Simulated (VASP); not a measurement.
# Y2CdO4 (F-43m) in VASP: relaxation of cell and atoms with PBE

Aim: the relaxation of cell and atoms of Y2CdO4 with PBE.

All numbers are computed with VASP 6.6.1; they aren't measurements. Logs are shortened: lines on timing, memory, paths and dates and some standing lists are left out, and cuts for length are marked.

**1. The cell of the first run**

Symmetry: F-43m, No. 216, cubic system. Conventional cell: a = 7.934 Å, b = 7.934 Å, c = 7.934 Å, α = 90.00°, β = 90.00°, γ = 90.00°. Y (site symmetry -43m) has 4 O at 2.03 Å within 2.7 Å. Y (site symmetry -43m) has 12 O at 3.25 Å and 4 Cd at 3.44 Å and 6 Y at 3.97 Å within 4.3 Å. Within 4.4 Å of Cd (site symmetry -43m) lie 12 O at 3.36 Å and 8 Y at 3.44 Å. Within 2.7 Å of O (site symmetry 3m) lie 1 Y at 2.03 Å and 3 O at 2.30 Å.

The cell was generated, and may not be a known phase.

**2. Relaxation of cell and atoms, PBE**

The input, INCAR:

```
SYSTEM = Y2CdO4
ALGO = Normal
EDIFF = 1E-7
EDIFFG = -0.08
ENCUT = 600
GGA = PE
GGA_COMPAT = .False.
IBRION = 2
ISIF = 3
ISMEAR = 0
LASPH = .True.
LCHARG = .False.
LREAL = .False.
LWAVE = .False.
NELM = 120
NELMIN = 4
NSW = 36
PREC = Accurate
SIGMA = 0.15
```

The input, KPOINTS:

```
k-points
0
Gamma
  3 3 3
  0 0 0
```

The input, POSCAR:

```
Y2CdO4
1.0
    0.0000000000      3.9671772600      3.9671772600
    3.9671772600      0.0000000000      3.9671772600
    3.9671772600      3.9671772600      0.0000000000
Y Cd O
2 1 4
Direct
    0.5000000000      0.5000000000      0.5000000000
    0.0000000000      0.0000000000      0.0000000000
    0.7500000000      0.7500000000      0.7500000000
    0.3523103900      0.3523103900      0.3523103900
    0.3523103900      0.3523103900      0.9430688300
    0.3523103900      0.9430688300      0.3523103900
    0.9430688300      0.3523103900      0.3523103900
```

Potentials or basis: VASP PAW PBE potentials, release 64 (Y_sv, Cd, O).

Launch:

```
$ cat potpaw_PBE.64/Y_sv/POTCAR potpaw_PBE.64/Cd/POTCAR potpaw_PBE.64/O/POTCAR > POTCAR
$ mpirun -np 1 vasp_std > vasp.out
```

OUTCAR:

```text
SYSTEM = Y2CdO4
   EDIFF = 1E-7
   EDIFFG = -0.08
   ENCUT = 600
   GGA = PE
   IBRION = 2
   ISIF = 3
   ISMEAR = 0
   LASPH = .True.
   LREAL = .False.
   NELM = 120
   NELMIN = 4
   NSW = 36
   PREC = Accurate

 ion  position               nearest neighbor table
   1  0.500  0.500  0.500-   4 2.03   5 2.03   6 2.03   7 2.03   3 3.44   3 3.44   3 3.44   3 3.44
                             2 3.97   2 3.97   2 3.97   2 3.97   2 3.97   2 3.97
   2  0.000  0.000  0.000-   3 3.44   3 3.44   3 3.44   3 3.44   1 3.97   1 3.97   1 3.97   1 3.97
                             1 3.97   1 3.97
   3  0.750  0.750  0.750-   1 3.44   2 3.44   1 3.44   1 3.44   1 3.44   2 3.44   2 3.44   2 3.44

   4  0.352  0.352  0.352-   1 2.03
   5  0.352  0.352  0.943-   1 2.03
   6  0.352  0.943  0.352-   1 2.03
   7  0.943  0.352  0.352-   1 2.03

  LATTYP: Found a face centered cubic cell.
 ALAT       =     7.9343545200

  Lattice vectors:

 A1 = (   0.0000000000,   3.9671772600,   3.9671772600)
 A2 = (   3.9671772600,   0.0000000000,   3.9671772600)
 A3 = (   3.9671772600,   3.9671772600,   0.0000000000)

Analysis of symmetry for initial positions (statically):
=====================================================================
 Subroutine PRICEL returns:
 Original cell was already a primitive cell.

 Routine SETGRP: Setting up the symmetry group for a
 face centered cubic supercell.

 Subroutine GETGRP returns: Found 24 space group operations
 (whereof 24 operations were pure point group operations)
 out of a pool of 48 trial point group operations.

The static configuration has the point symmetry T_d .

Analysis of symmetry for dynamics (positions and initial velocities):
=====================================================================
 Subroutine PRICEL returns:
 Original cell was already a primitive cell.

 Routine SETGRP: Setting up the symmetry group for a
 face centered cubic supercell.

 Subroutine GETGRP returns: Found 24 space group operations
 (whereof 24 operations were pure point group operations)
 out of a pool of 48 trial point group operations.

The dynamic configuration has the point symmetry T_d .

 Subroutine INISYM returns: Found 24 space group operations
 (whereof 24 operations are pure point group operations),
 and found     1 'primitive' translations

----------------------------------------------------------------------------------------

                                     Primitive cell

  volume of cell :     124.8748

  direct lattice vectors                    reciprocal lattice vectors
     0.000000000  3.967177260  3.967177260    -0.126034197  0.126034197  0.126034197
     3.967177260  0.000000000  3.967177260     0.126034197 -0.126034197  0.126034197
     3.967177260  3.967177260  0.000000000     0.126034197  0.126034197 -0.126034197

  length of vectors
     5.610435885  5.610435885  5.610435885     0.218297633  0.218297633  0.218297633

  position of ions in fractional coordinates (direct lattice)
     0.500000000  0.500000000  0.500000000
     0.000000000  0.000000000  0.000000000
     0.750000000  0.750000000  0.750000000
     0.352310390  0.352310390  0.352310390
     0.352310390  0.352310390  0.943068830
     0.352310390  0.943068830  0.352310390
     0.943068830  0.352310390  0.352310390

  ion indices of the primitive-cell ions
   primitive index   ion index
                 1           1
                 2           2
                 3           3
                 4           4
                 5           5
                 6           6
                 7           7

----------------------------------------------------------------------------------------

 KPOINTS: k-points

Automatic generation of k-mesh.
 Grid dimensions read from file:
 generate k-points for:    3    3    3

 Generating k-lattice:

  Cartesian coordinates                     Fractional coordinates (reciprocal lattice)
    -0.042011399  0.042011399  0.042011399     0.333333333  0.000000000  0.000000000
     0.042011399 -0.042011399  0.042011399     0.000000000  0.333333333  0.000000000
     0.042011399  0.042011399 -0.042011399     0.000000000  0.000000000  0.333333333

  Length of vectors
     0.072765878  0.072765878  0.072765878

  Shift w.r.t. Gamma in fractional coordinates (k-lattice)
     0.000000000  0.000000000  0.000000000

 Subroutine IBZKPT returns following result:
 ===========================================

 Found      4 irreducible k-points:

 Following reciprocal coordinates:
            Coordinates               Weight
  0.000000  0.000000  0.000000      1.000000
  0.333333  0.000000  0.000000      8.000000
  0.333333  0.333333  0.000000      6.000000
 -0.333333  0.333333  0.000000     12.000000
   k-points           NKPTS =      4   k-points in BZ     NKDIM =      4   number of bands    NBANDS=     34
   number of dos      NEDOS =    301   number of ions     NIONS =      7
   total plane-waves  NPLWV = 110592
   dimension x,y,z NGX =    48 NGY =   48 NGZ =   48
   dimension x,y,z NGXF=    96 NGYF=   96 NGZF=   96
   ions per type =               2   1   4
   NGX,Y,Z   is equivalent  to a cutoff of  14.22, 14.22, 14.22 a.u.
   NGXF,Y,Z  is equivalent  to a cutoff of  28.45, 28.45, 28.45 a.u.
 SYSTEM =  Y2CdO4
   PREC   = accura    normal or accurate (medium, high low for compatibility)
   ISTART =      0    job   : 0-new  1-cont  2-samecut
   ICHARG =      2    charge: 1-file 2-atom 10-const
   ISPIN  =      1    spin polarized calculation?
   LNONCOLLINEAR =      F non collinear calculations
   LSORBIT =      F    spin-orbit coupling
   LASPH  =      T    aspherical Exc in radial PAW
   ENCUT  =  600.0 eV  44.10 Ry    6.64 a.u.  11.21 11.21 11.21*2*pi/ulx,y,z
   NELM   =    120;   NELMIN=  4; NELMDL= -5     # of ELM steps
   EDIFF  = 0.1E-06   stopping-criterion for ELM
   LREAL  =      F    real-space projection
   EDIFFG = -.8E-01   stopping-criterion for IOM
   NSW    =     36    number of steps for IOM
   IBRION =      2    ionic relax: 0-MD 1-quasi-New 2-CG
   NFREE  =      1    steps in history (QN), initial steepest desc. (CG)
   ISIF   =      3    stress and relaxation
   ISYM   =      2    0-nonsym 1-usesym 2-fastsym
   POTIM  = 0.5000    time-step for ionic-motion
   TEBEG  =    0.0;   TEEND  =   0.0 temperature during run
   PSTRESS=    0.0 pullay stress
   NELECT =      58.0000    total number of electrons
   NUPDOWN=      -1.0000    fix difference up-down
   EMIN   =  10.00;   EMAX   =-10.00  energy-range for DOS
   EFERMI =   0.00;   METHOD = LEGACY
   ISMEAR =     0;   SIGMA  =   0.15  broadening in eV -4-tet -1-fermi 0-gaus
   EFERMI_NEDOS =   21; number of points for ismear=-14 and -15
   IALGO  =     38    algorithm
   IMIX   =      4    mixing-type and parameters
     AMIX     =   0.40;   BMIX     =  1.00
     AMIX_MAG =   1.60;   BMIX_MAG =  1.00
  volume/ion in A,a.u.               =      17.84       120.39
  Fermi-wavevector in a.u.,A,eV,Ry     =   1.267825  2.395841 21.869727  1.607380
  Thomas-Fermi vector in A             =   2.400952
   LORBIT       =      0    0 simple, 1 ext, 2 COOP (PROOUT), +10 PAW based schemes
   GGA     = PE    functional components
   LHFCALC =     F    Hartree Fock is set to
   AEXX    =    0.0000 exact exchange contribution
   IVDW    =     0    specifies the selected vdW correction
   LEPSILON=     F    determine dielectric tensor
   LRPA    =     F    only Hartree local field effects (RPA)
 conjugate gradient relaxation of ions
 non-spin polarized calculation
 Gauss-broadening in eV      SIGMA  =   0.15
  energy-cutoff  :      600.00
  volume of cell :      124.87
 maximum number of plane-waves:      4279
 NGX is ok and might be reduce to    48

--------------------------------------- Ionic step        1  -------------------------------------------

 number of electron      57.9999999 magnetization

 Free energy of the ion-electron system (eV)
  ---------------------------------------------------
  ext. energy  EPLUGINS =         0.00000000
  ---------------------------------------------------
  free energy    TOTEN  =       -37.82433487 eV

  energy without entropy =      -37.67769901  energy(sigma->0) =      -37.75101694

------------------------ aborting loop because EDIFF is reached ----------------------------------------

  FORCE on cell =-STRESS in cart. coord.  units (eV):
  Direction    XX          YY          ZZ          XY          YZ          ZX
  --------------------------------------------------------------------------------------
  -------------------------------------------------------------------------------------
  Total       -0.2392781     -0.2392781     -0.2392781      0.0000000      0.0000000      0.0000000
  in kB       -3.0700018     -3.0700018     -3.0700018      0.0000000      0.0000000      0.0000000
  external PRESSURE =      -3.0700018 kB  Pullay stress =       0.0000000 kB
[... 67 lines left out ...]
  energy  without entropy=      -37.6903179108  energy(sigma->0) =      -37.76165173

--------------------------------------- Ionic step        3  -------------------------------------------

 number of electron      58.0000004 magnetization

 Free energy of the ion-electron system (eV)
  ---------------------------------------------------
  ext. energy  EPLUGINS =         0.00000000
  ---------------------------------------------------
  free energy    TOTEN  =       -37.83610858 eV

  energy without entropy =      -37.69214443  energy(sigma->0) =      -37.76412650

 E-fermi :   1.7522     XC(G=0):  -9.8381

 val. band max:        1.7443050987   @ k =   0.3333   0.3333   0.0000
 cond. band min:       1.7668180125   @ k =  -0.3333   0.3333   0.0000
 fundamental gap:      0.0225129139
 Fermi energy:         1.7522388745

 k-point     1 :       0.0000    0.0000    0.0000
  band No.  band energies     occupation
      1     -43.0424      2.00000
      2     -37.4760      2.00000
      3     -22.8441      2.00000
      4     -22.8441      2.00000
      5     -22.8441      2.00000
      6     -18.6251      2.00000
[... 171 lines left out ...]
  FREE ENERGIE OF THE ION-ELECTRON SYSTEM (eV)
  ---------------------------------------------------
  free  energy   TOTEN  =       -37.8361085767 eV

  energy  without entropy=      -37.6921444256  energy(sigma->0) =      -37.76412650

 reached required accuracy - stopping structural energy minimisation
```

Wall time 2 min (1 thread of Intel Xeon 8481C, shared host); peak memory 0.36 GiB.

Results:

| Property | Result |
| --- | --- |
| Free energy | -37.8361 eV |
| Relaxed volume | 17.78 Å³/atom |
| Relaxed cell | a = 5.604 Å, b = 5.604 Å, c = 5.604 Å, α = 60.00°, β = 60.00°, γ = 60.00° |
| Space group after relaxing (to 0.1 Å) | F-43m (No. 216) |
| Energy gained by relaxing | 1.7 meV/atom |
| Ionic steps | 3 |
| Pressure after relaxing | 0.5 GPa |
| Largest force after relaxing | 0.024 eV/Å |
| Band gap on the k mesh | zero (bands 29 and 30 overlap by 0.30 eV) |

Forces on the atoms (eV/Å):
```
Y    0.000  0.000  0.000
Y    0.000  0.000  0.000
Cd   0.000  0.000  0.000
O    0.014  0.014  0.014
O   -0.014 -0.014  0.014
O   -0.014  0.014 -0.014
O    0.014 -0.014 -0.014
```

The path:
| step | energy change (eV) | largest force (eV/Å) | pressure (GPa) | volume (Å³) |
| --- | --- | --- | --- | --- |
| 1 | 0.0000 | 0.4205 | -0.31 | 124.87 |
| 2 | -0.0087 | 0.1840 | 0.96 | 124.26 |
| 3 | -0.0118 | 0.0244 | 0.51 | 124.47 |

Final structure:
```yaml
crystal:
  lattice:
    - [0.00000, 3.96284, 3.96284]
    - [3.96284, 0.00000, 3.96284]
    - [3.96284, 3.96284, 0.00000]
  atoms:
    - { symbol: Y, position: [0.50000, 0.50000, 0.50000] }
    - { symbol: Y, position: [0.00000, 0.00000, 0.00000] }
    - { symbol: Cd, position: [0.75000, 0.75000, 0.75000] }
    - { symbol: O, position: [0.35329, 0.35329, 0.35329] }
    - { symbol: O, position: [0.35329, 0.35329, 0.94014] }
    - { symbol: O, position: [0.35329, 0.94014, 0.35329] }
    - { symbol: O, position: [0.94014, 0.35329, 0.35329] }
```

Caveat: the k points lie up to 0.46 Å⁻¹ apart in the final cell; semilocal functionals underestimate gaps, and a narrow one can read as zero.

The gap in the log of VASP goes by the Fermi energy; the results here count the filled bands.